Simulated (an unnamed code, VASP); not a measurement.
**Two plane-wave programs on Bi2Te3**

```xyz
5
Lattice="2.1897 1.2642 10.1128 -2.1897 1.2642 10.1128 0.0000 -2.5284 10.1128" Properties=species:S:1:pos:R:3 pbc="T T T"
Bi    0.0000    0.0000   12.1303
Bi    0.0000    0.0000   18.2081
Te    0.0000    0.0000    0.0000
Te    0.0000    0.0000    6.3714
Te    0.0000    0.0000   23.9670
```

Alike in both runs: functional PBEsol; k mesh 9 × 9 × 9; occupations gaussian, width 0.01 eV; no spin polarisation.

The unnamed code relaxed the structure, and its values are those at the end. VASP's run is a single point on that final structure, the one shown.

|  | VASP | unnamed code |
| --- | --- | --- |
| version | VASP 6.6.1 | unnamed code |
| potentials or method | VASP PAW PBE potentials, release 64 (Bi_d, Te) | scalar-relativistic, plane waves, PAW |
| plane-wave cutoff (eV) | 520 | 420 |
| valence electrons in the cell | 48 | 78 |

```tsv
	VASP	unnamed code	unnamed code less VASP
gap on the k mesh at the Fermi level (eV)	0.21	0.22	+0.011
least direct gap on the mesh (eV)	0.21	0.22	+0.011
pressure (GPa)	0.0	0.0	-0.01
rms of the force components (eV/Å)	0.008	0.000	-0.0073
```

VASP's potentials were made for PBE, not for PBEsol. The functional is the same, so the differences come from potentials, cutoffs and numerics. VASP's potentials hold 48 valence electrons a cell and the unnamed code's 78, so a difference there can come from the potentials and not from the codes.

Neither program's run includes spin-orbit coupling.

Time and hardware:

- unnamed code: 113 s of wall time on 2 threads of an Arm Neoverse V1, started by `dft run input.yaml --threads 2 --pin off --max-ram 5120MiB --backend cpu --events-out ev --progress --plain --runs-dir out`.

Each time is that of a single run on a shared host, so it is rough. The unnamed code's time covers its whole relaxation, of 5 steps. The unnamed code was a development build. These times show the scale of the cost.
